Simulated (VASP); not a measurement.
# TePb (Pm-3m) in VASP: a series of runs

TePb is run at these levels: LDA, PBEsol; tasks: single point.

All numbers are computed with VASP 6.6.1; they aren't measurements. Logs are shortened: lines on timing, memory, paths and dates and some standing lists are left out, and cuts for length are marked.

## Step 1: The cell of the first run

It takes space group Pm-3m (No. 221, cubic). Conventional cell: a = 4.165 Å, b = 4.165 Å, c = 4.165 Å, α = 90.00°, β = 90.00°, γ = 90.00°. Te (site symmetry m-3m) has 8 Pb at 3.61 Å and 6 Te at 4.16 Å within 4.7 Å. Within 4.7 Å of Pb (site symmetry m-3m) lie 8 Te at 3.61 Å and 6 Pb at 4.16 Å.

## Step 2: Single point, LDA (strained)

Input file INCAR:

```
SYSTEM = TePb
PREC = Accurate
ENCUT = 500
EDIFF = 1E-6
ISMEAR = 0
SIGMA = 0.1
LREAL = .FALSE.
LASPH = .TRUE.
NELM = 120
ALGO = Normal
ISIF = 2
LWAVE = .FALSE.
LCHARG = .TRUE.
LELF = .TRUE.
LVHAR = .TRUE.
NBANDS = 17
GGA_COMPAT = .FALSE.
```

Input file KPOINTS:

```
Automatic mesh
0
G
  10 10 10
  0 0 0
```

Input file POSCAR:

```
TePb
1.0
    4.1648999208      0.0000000000      0.0000000000
    0.0000000000      4.1648999208      0.0000000000
    0.0000000000      0.0000000000      4.1648999208
Te Pb
1 1
Direct
    0.5000000000      0.5000000000      0.5000000000
    0.0000000000      0.0000000000      0.0000000000
```

Potentials or basis: VASP PAW LDA potentials, release 64 (Te, Pb_d).

Started as:

```console
cat potpaw_LDA.64/Te/POTCAR potpaw_LDA.64/Pb_d/POTCAR > POTCAR
mpirun -np 1 vasp_std > vasp.out
```

OUTCAR:

```text
SYSTEM = TePb
   PREC = Accurate
   ENCUT = 500
   EDIFF = 1E-6
   ISMEAR = 0
   LREAL = .FALSE.
   LASPH = .TRUE.
   NELM = 120
   ISIF = 2

 ion  position               nearest neighbor table
   1  0.500  0.500  0.500-   2 3.61   2 3.61   2 3.61   2 3.61   2 3.61   2 3.61   2 3.61   2 3.61

   2  0.000  0.000  0.000-   1 3.61   1 3.61   1 3.61   1 3.61   1 3.61   1 3.61   1 3.61   1 3.61

  LATTYP: Found a simple cubic cell.
 ALAT       =     4.1648999208

  Lattice vectors:

 A1 = (   4.1648999208,   0.0000000000,   0.0000000000)
 A2 = (   0.0000000000,   4.1648999208,   0.0000000000)
 A3 = (   0.0000000000,   0.0000000000,   4.1648999208)

Analysis of symmetry for initial positions (statically):
=====================================================================
 Subroutine PRICEL returns:
 Original cell was already a primitive cell.

 Routine SETGRP: Setting up the symmetry group for a
 simple cubic supercell.

 Subroutine GETGRP returns: Found 48 space group operations
 (whereof 48 operations were pure point group operations)
 out of a pool of 48 trial point group operations.

The static configuration has the point symmetry O_h .

Analysis of symmetry for dynamics (positions and initial velocities):
=====================================================================
 Subroutine PRICEL returns:
 Original cell was already a primitive cell.

 Routine SETGRP: Setting up the symmetry group for a
 simple cubic supercell.

 Subroutine GETGRP returns: Found 48 space group operations
 (whereof 48 operations were pure point group operations)
 out of a pool of 48 trial point group operations.

The dynamic configuration has the point symmetry O_h .

 Subroutine INISYM returns: Found 48 space group operations
 (whereof 48 operations are pure point group operations),
 and found     1 'primitive' translations

----------------------------------------------------------------------------------------

                                     Primitive cell

  volume of cell :      72.2460

  direct lattice vectors                    reciprocal lattice vectors
     4.164899921  0.000000000  0.000000000     0.240101808  0.000000000  0.000000000
     0.000000000  4.164899921  0.000000000     0.000000000  0.240101808  0.000000000
     0.000000000  0.000000000  4.164899921     0.000000000  0.000000000  0.240101808

  length of vectors
     4.164899921  4.164899921  4.164899921     0.240101808  0.240101808  0.240101808

  position of ions in fractional coordinates (direct lattice)
     0.500000000  0.500000000  0.500000000
     0.000000000  0.000000000  0.000000000

  ion indices of the primitive-cell ions
   primitive index   ion index
                 1           1
                 2           2

----------------------------------------------------------------------------------------

 KPOINTS: Automatic mesh

Automatic generation of k-mesh.
 Grid dimensions read from file:
 generate k-points for:   10   10   10

 Generating k-lattice:

  Cartesian coordinates                     Fractional coordinates (reciprocal lattice)
     0.024010181  0.000000000  0.000000000     0.100000000  0.000000000  0.000000000
     0.000000000  0.024010181  0.000000000     0.000000000  0.100000000  0.000000000
     0.000000000  0.000000000  0.024010181     0.000000000  0.000000000  0.100000000

  Length of vectors
     0.024010181  0.024010181  0.024010181

  Shift w.r.t. Gamma in fractional coordinates (k-lattice)
     0.000000000  0.000000000  0.000000000

 Subroutine IBZKPT returns following result:
 ===========================================

 Found     56 irreducible k-points:

 Following reciprocal coordinates:
            Coordinates               Weight
  0.000000  0.000000  0.000000      1.000000
  0.100000  0.000000  0.000000      6.000000
  0.200000  0.000000  0.000000      6.000000
  0.300000  0.000000  0.000000      6.000000
  0.400000  0.000000  0.000000      6.000000
  0.500000  0.000000  0.000000      3.000000
[... 16 lines left out ...]
  0.200000  0.100000  0.100000     24.000000
  0.300000  0.100000  0.100000     24.000000
 [... further k-points ...]
   k-points           NKPTS =     56   k-points in BZ     NKDIM =     56   number of bands    NBANDS=     17
   number of dos      NEDOS =    301   number of ions     NIONS =      2
   total plane-waves  NPLWV =  27000
   dimension x,y,z NGX =    30 NGY =   30 NGZ =   30
   dimension x,y,z NGXF=    60 NGYF=   60 NGZF=   60
   ions per type =               1   1
   NGX,Y,Z   is equivalent  to a cutoff of  11.97, 11.97, 11.97 a.u.
   NGXF,Y,Z  is equivalent  to a cutoff of  23.95, 23.95, 23.95 a.u.
 SYSTEM =  TePb
   PREC   = accura    normal or accurate (medium, high low for compatibility)
   ISTART =      0    job   : 0-new  1-cont  2-samecut
   ICHARG =      2    charge: 1-file 2-atom 10-const
   ISPIN  =      1    spin polarized calculation?
   LNONCOLLINEAR =      F non collinear calculations
   LSORBIT =      F    spin-orbit coupling
   LASPH  =      T    aspherical Exc in radial PAW
   ENCUT  =  500.0 eV  36.75 Ry    6.06 a.u.   7.59  7.59  7.59*2*pi/ulx,y,z
   NELM   =    120;   NELMIN=  2; NELMDL= -5     # of ELM steps
   EDIFF  = 0.1E-05   stopping-criterion for ELM
   LREAL  =      F    real-space projection
   EDIFFG = 0.1E-04   stopping-criterion for IOM
   NSW    =      0    number of steps for IOM
   IBRION =     -1    ionic relax: 0-MD 1-quasi-New 2-CG
   NFREE  =      0    steps in history (QN), initial steepest desc. (CG)
   ISIF   =      2    stress and relaxation
   ISYM   =      2    0-nonsym 1-usesym 2-fastsym
   POTIM  = 0.5000    time-step for ionic-motion
   TEBEG  =    0.0;   TEEND  =   0.0 temperature during run
   PSTRESS=    0.0 pullay stress
   NELECT =      20.0000    total number of electrons
   NUPDOWN=      -1.0000    fix difference up-down
   EMIN   =  10.00;   EMAX   =-10.00  energy-range for DOS
   EFERMI =   0.00;   METHOD = LEGACY
   ISMEAR =     0;   SIGMA  =   0.10  broadening in eV -4-tet -1-fermi 0-gaus
   EFERMI_NEDOS =   21; number of points for ismear=-14 and -15
   IALGO  =     38    algorithm
   IMIX   =      4    mixing-type and parameters
     AMIX     =   0.40;   BMIX     =  1.00
     AMIX_MAG =   1.60;   BMIX_MAG =  1.00
  volume/ion in A,a.u.               =      36.12       243.77
  Fermi-wavevector in a.u.,A,eV,Ry     =   1.066957  2.016256 15.488835  1.138397
  Thomas-Fermi vector in A             =   2.202558
   LORBIT       =      0    0 simple, 1 ext, 2 COOP (PROOUT), +10 PAW based schemes
   GGA     = CA    functional components
   LHFCALC =     F    Hartree Fock is set to
   AEXX    =    0.0000 exact exchange contribution
   IVDW    =     0    specifies the selected vdW correction
   LEPSILON=     F    determine dielectric tensor
   LRPA    =     F    only Hartree local field effects (RPA)
 non-spin polarized calculation
 Gauss-broadening in eV      SIGMA  =   0.10
  energy-cutoff  :      500.00
  volume of cell :       72.25
 maximum number of plane-waves:      1856
   NGX = 15   NGY = 15   NGZ = 15

 number of electron      19.9999990 magnetization

 Free energy of the ion-electron system (eV)
  ---------------------------------------------------
  ext. energy  EPLUGINS =         0.00000000
  ---------------------------------------------------
  free energy    TOTEN  =        -8.01978460 eV

  energy without entropy =       -8.01318729  energy(sigma->0) =       -8.01648595

 E-fermi :   4.8208     XC(G=0):  -9.4072

 val. band max:        4.8039982754   @ k =   0.5000   0.3000   0.3000
 cond. band min:       4.8507301503   @ k =   0.5000   0.2000   0.0000
 fundamental gap:      0.0467318750
 Fermi energy:         4.8207652121

 k-point     1 :       0.0000    0.0000    0.0000
  band No.  band energies     occupation
      1     -12.2500      2.00000
      2     -12.2500      2.00000
      3     -12.1947      2.00000
      4     -12.1947      2.00000
      5     -12.1947      2.00000
      6      -6.6086      2.00000
[... 9 lines left out ...]
     16      13.4376      0.00000
     17      15.3994      0.00000

 k-point     2 :       0.1000    0.0000    0.0000
  band No.  band energies     occupation
      1     -12.2499      2.00000
      2     -12.2457      2.00000
      3     -12.1962      2.00000
      4     -12.1962      2.00000
      5     -12.1946      2.00000
      6      -6.5423      2.00000
[... 9 lines left out ...]
     16      13.9812      0.00000
     17      15.0449      0.00000

 k-point     3 :       0.2000    0.0000    0.0000
  band No.  band energies     occupation
      1     -12.2493      2.00000
      2     -12.2341      2.00000
      3     -12.2001      2.00000
      4     -12.2001      2.00000
      5     -12.1943      2.00000
      6      -6.3494      2.00000
[... 9 lines left out ...]
     16      14.0254      0.00000
     17      14.8556      0.00000

 k-point     4 :       0.3000    0.0000    0.0000
  band No.  band energies     occupation
      1     -12.2487      2.00000
      2     -12.2199      2.00000
      3     -12.2049      2.00000
      4     -12.2049      2.00000
      5     -12.1939      2.00000
      6      -6.0542      2.00000
[... 9 lines left out ...]
     16      12.9209      0.00000
     17      15.0462      0.00000
[... 343 lines left out ...]
      1     -12.2431      2.00000
      2     -12.2431      2.00000
      3     -12.1980      2.00000
      4     -12.1974      2.00000
      5     -12.1974      2.00000
      6      -6.4119      2.00000
[... 9 lines left out ...]
     16      14.2783      0.00000
     17      14.3022      0.00000

 k-point    23 :       0.2000    0.1000    0.1000
  band No.  band energies     occupation
      1     -12.2427      2.00000
      2     -12.2315      2.00000
      3     -12.2021      2.00000
      4     -12.2014      2.00000
      5     -12.1972      2.00000
      6      -6.2242      2.00000
[... 9 lines left out ...]
     16      13.5639      0.00000
     17      13.9541      0.00000

 k-point    24 :       0.3000    0.1000    0.1000
  band No.  band energies     occupation
      1     -12.2420      2.00000
      2     -12.2172      2.00000
      3     -12.2072      2.00000
      4     -12.2063      2.00000
      5     -12.1967      2.00000
      6      -5.9397      2.00000
[... 9 lines left out ...]
     16      13.2597      0.00000
     17      13.3998      0.00000

 [... further k-points ...]

------------------------ aborting loop because EDIFF is reached ----------------------------------------

  FORCE on cell =-STRESS in cart. coord.  units (eV):
  Direction    XX          YY          ZZ          XY          YZ          ZX
  --------------------------------------------------------------------------------------
  -------------------------------------------------------------------------------------
  Total       -3.1385012     -3.1385012     -3.1385012      0.0000000      0.0000000     -0.0000000
  in kB      -69.6015917    -69.6015917    -69.6015917      0.0000000      0.0000000     -0.0000000
  external PRESSURE =     -69.6015917 kB  Pullay stress =       0.0000000 kB

 VOLUME and BASIS-vectors are now :
 -----------------------------------------------------------------------------
  energy-cutoff  :      500.00
  volume of cell :       72.25
      direct lattice vectors                 reciprocal lattice vectors
     4.164899921  0.000000000  0.000000000     0.240101808  0.000000000  0.000000000
     0.000000000  4.164899921  0.000000000     0.000000000  0.240101808  0.000000000
     0.000000000  0.000000000  4.164899921     0.000000000  0.000000000  0.240101808

 POSITION                                       TOTAL-FORCE (eV/Angst)
 -----------------------------------------------------------------------------------
      2.08245      2.08245      2.08245         0.000000      0.000000      0.000000
      0.00000      0.00000      0.00000         0.000000      0.000000      0.000000
 -----------------------------------------------------------------------------------
    total drift:                               -0.000000     -0.000000     -0.000000

  FREE ENERGIE OF THE ION-ELECTRON SYSTEM (eV)
  ---------------------------------------------------
  free  energy   TOTEN  =        -8.0197845959 eV

  energy  without entropy=       -8.0131872944  energy(sigma->0) =       -8.01648595
```

Wall time 1.8 min (1 thread of AMD EPYC 7R13, shared host); peak memory 0.16 GiB.

Results:

```
Free energy            : -8.0198 eV
Pressure               : -7.0 GPa
Band gap on the k mesh : zero (bands 10 and 11 overlap by 0.96 eV)
```

Caveat: the cell differs from its parent crystal (strained); the cell stands under tension; spin-orbit coupling is left out, which moves the levels of the heavy elements.

## Step 3: Single point, PBEsol (strained)

Input file INCAR:

```
ALGO     = Normal         # electronic algorithm
EDIFF    = 1E-6           # SCF threshold, eV
ENCUT    = 500            # plane-wave cutoff, eV
GGA      = PS             # functional
GGA_COMPAT= False        
ISIF     = 2              # what is computed and relaxed
ISMEAR   = 0              # smearing method
LASPH    = True           # aspherical terms in the spheres
LCHARG   = False          # write CHGCAR
LREAL    = False          # projectors in reciprocal space
LWAVE    = False          # write WAVECAR
NBANDS   = 17             # bands
NELM     = 120            # most SCF steps
PREC     = Accurate       # precision mode
SIGMA    = 0.1            # smearing width, eV
```

Input file KPOINTS:

```
k-points
0
Gamma
  10 10 10
```

Input file POSCAR:

```
TePb
1.0
    4.1795082684      0.0000000000      0.0000000000
    0.0000000000      4.1795082684      0.0000000000
    0.0000000000      0.0000000000      4.1795082684
Te Pb
1 1
Direct
    0.5000000000      0.5000000000      0.5000000000
    0.0000000000      0.0000000000      0.0000000000
```

Potentials or basis: VASP PAW PBE potentials, release 64 (Te, Pb_d).

Started as:

```console
cat potpaw_PBE.64/Te/POTCAR potpaw_PBE.64/Pb_d/POTCAR > POTCAR
mpirun -np 1 vasp_std > vasp.out
```

OUTCAR:

```text
EDIFF = 1E-6
   ENCUT = 500
   GGA = PS
   ISIF = 2
   ISMEAR = 0
   LASPH = True
   LREAL = False
   NELM = 120
   PREC = Accurate

 ion  position               nearest neighbor table
   1  0.500  0.500  0.500-   2 3.62   2 3.62   2 3.62   2 3.62   2 3.62   2 3.62   2 3.62   2 3.62

   2  0.000  0.000  0.000-   1 3.62   1 3.62   1 3.62   1 3.62   1 3.62   1 3.62   1 3.62   1 3.62

  LATTYP: Found a simple cubic cell.
 ALAT       =     4.1795082684

  Lattice vectors:

[... 667 lines left out ...]
------------------------ aborting loop because EDIFF is reached ----------------------------------------

  FORCE on cell =-STRESS in cart. coord.  units (eV):
  Direction    XX          YY          ZZ          XY          YZ          ZX
  --------------------------------------------------------------------------------------
  -------------------------------------------------------------------------------------
  Total       -2.8069630     -2.8069630     -2.8069630      0.0000000      0.0000000      0.0000000
  in kB      -61.5987233    -61.5987233    -61.5987233      0.0000000      0.0000000      0.0000000
  external PRESSURE =     -61.5987233 kB  Pullay stress =       0.0000000 kB

 VOLUME and BASIS-vectors are now :
 -----------------------------------------------------------------------------
  energy-cutoff  :      500.00
  volume of cell :       73.01
      direct lattice vectors                 reciprocal lattice vectors
     4.179508268  0.000000000  0.000000000     0.239262596  0.000000000  0.000000000
     0.000000000  4.179508268  0.000000000     0.000000000  0.239262596  0.000000000
     0.000000000  0.000000000  4.179508268     0.000000000  0.000000000  0.239262596

 POSITION                                       TOTAL-FORCE (eV/Angst)
 -----------------------------------------------------------------------------------
      2.08975      2.08975      2.08975         0.000000      0.000000      0.000000
      0.00000      0.00000      0.00000         0.000000      0.000000      0.000000
 -----------------------------------------------------------------------------------
    total drift:                               -0.000000     -0.000000     -0.000000

  FREE ENERGIE OF THE ION-ELECTRON SYSTEM (eV)
  ---------------------------------------------------
  free  energy   TOTEN  =        -7.5775179290 eV

  energy  without entropy=       -7.5709482535  energy(sigma->0) =       -7.57423309
```

Run time: 1.9 min. Hardware: 1 thread of AMD EPYC 7R13, shared host; peak memory 0.18 GiB.

Results:

* Free energy: -7.5775 eV
* Pressure: -6.2 GPa
* Band gap on the k mesh: zero (bands 10 and 11 overlap by 0.93 eV)

Levels at points of the mesh, in eV from the Fermi level:
```csv
k point,band 8,band 9,band 10,band 11,band 12,band 13
"(0.00, 0.00, 0.00)",-1.26,-1.26,-1.26,4.18,4.18,4.49
"(0.50, 0.00, 0.00)",-0.90,-0.09,-0.09,0.06,2.19,2.19
"(0.50, 0.50, 0.00)",-3.68,-3.68,0.24,3.12,3.30,3.30
"(0.50, 0.50, 0.50)",-2.02,-2.02,-2.02,-0.69,-0.69,-0.69
```

Caveat: the cell differs from its parent crystal (strained); the cell stands under tension; the PAW data sets were made with another functional, which shifts forces and pressure a little; spin-orbit coupling is left out, which moves the levels of the heavy elements.

The gap in the log of VASP goes by the Fermi energy; the results here count the filled bands.